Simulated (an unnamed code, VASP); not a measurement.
**MoS2 in VASP and in the unnamed code**

File INCAR:

```
PREC = Accurate
ENCUT = 600
EDIFF = 1E-7
ISMEAR = -1
SIGMA = 0.05
LREAL = F
LASPH = T
NELM = 150
ALGO = Normal
ISIF = 3
LWAVE = F
LCHARG = F
LMAXMIX = 4
LDAU = T
LDAUTYPE = 2
LDAUL = 2 -1
LDAUU = 2 0
LDAUJ = 0 0
LDAUPRINT = 1
GGA = PS
IBRION = 2
NSW = 60
EDIFFG = -0.01
```

The input KPOINTS:

```
regular mesh
0
Gamma
  10 10 1
```

Contents of POSCAR:

```
MoS2
1.0
    3.1840155185      0.0000000000      0.0000000000
   -1.5920077592      2.7574383250      0.0000000000
    0.0000000000      0.0000000000     28.3873198000
Mo S
3 6
Direct
    0.3333333333      0.6666666667      0.2281647700
    0.3333333333      0.6666666667      0.7718352300
    0.6666666667      0.3333333333      0.0000000000
    0.6666666667      0.3333333333      0.1734930900
    0.6666666667      0.3333333333      0.7171875100
    0.3333333333      0.6666666667      0.9453341200
    0.6666666667      0.3333333333      0.2828124900
    0.6666666667      0.3333333333      0.8265069100
    0.3333333333      0.6666666667      0.0546658800
```

input.yaml

```yaml
crystal:
  lattice:
    - [3.1840155185, 0.0, 0.0]
    - [-1.5920077592, 2.757438325, 0.0]
    - [0.0, 0.0, 28.3873198]
  atoms:
    - { symbol: Mo, position: [0.3333333333, 0.6666666667, 0.22816477] }
    - { symbol: Mo, position: [0.3333333333, 0.6666666667, 0.77183523] }
    - { symbol: Mo, position: [0.6666666667, 0.3333333333, 0.0] }
    - { symbol: S, position: [0.6666666667, 0.3333333333, 0.17349309] }
    - { symbol: S, position: [0.6666666667, 0.3333333333, 0.71718751] }
    - { symbol: S, position: [0.3333333333, 0.6666666667, 0.94533412] }
    - { symbol: S, position: [0.6666666667, 0.3333333333, 0.28281249] }
    - { symbol: S, position: [0.6666666667, 0.3333333333, 0.82650691] }
    - { symbol: S, position: [0.3333333333, 0.6666666667, 0.05466588] }
hamiltonian:
  xc: pbesol
  pseudopotentials: { kind: paw }
  hubbard: { sites: [{ species: Mo, l: d, u_eff: 2.0 }] }
kpoints:
  mp_grid: { grid: [10, 10, 1] }
scf:
  occupations: { method: fermi_dirac, width: 0.05 }
output:
  forces: true
  stress: true
  eigenvalues: true
relax:
  f_tol: 0.01
  max_steps: 40
  cell: { stress_tol: 0.05 }
```

Alike in both runs: task relaxation of cell and atoms; functional PBEsol; k mesh 10 × 10 × 1; occupations fermi-dirac, width 0.05 eV; no spin polarisation; Hubbard terms Mo d U = 2.0 eV.

```csv
,VASP,unnamed code
version,VASP 6.6.1,unnamed code
potentials or method,"VASP PAW PBE potentials, release 64 (Mo_sv, S)",unnamed-code PAW
plane-wave cutoff (eV),600,420
valence electrons in the cell,78,78
```

```csv
,VASP,unnamed code,unnamed code less VASP
"gap on the k mesh at the Fermi level, each at its own relaxed structure (eV)",1.25,1.27,+0.024
relaxed volume (Å³/atom),26.35,26.57,+0.228
relaxed length of the cell vector where the two differ most in proportion (Å),27.606,27.996,+0.3897
```

VASP's potentials were made for PBE, not for PBEsol. The programs project onto different local orbitals, so the same U acts differently, and such runs can settle in different states.

Noted on the unnamed code's run: the plane-wave basis is chosen anew once the cell has moved, so the energies of steps on either side of that aren't comparable.

How long it took:

|  | VASP | unnamed code |
| --- | --- | --- |
| wall time | not given | 28 s |
| run on | 1 core | 4 threads |
| processor | virtual AMD Turin | Arm Neoverse V2 |
| launch command | `mpirun -np 1 vasp_std > vasp.out` | `dft run input.yaml --threads 4 --pin off --max-ram 11264MiB --backend cpu --events-out ev --progress --plain --runs-dir out` |

Each run was timed once on a host shared with other jobs, which can slow it. The unnamed code's time covers its whole relaxation, of 6 steps. The unnamed code was a development build. These times show the scale of the cost.
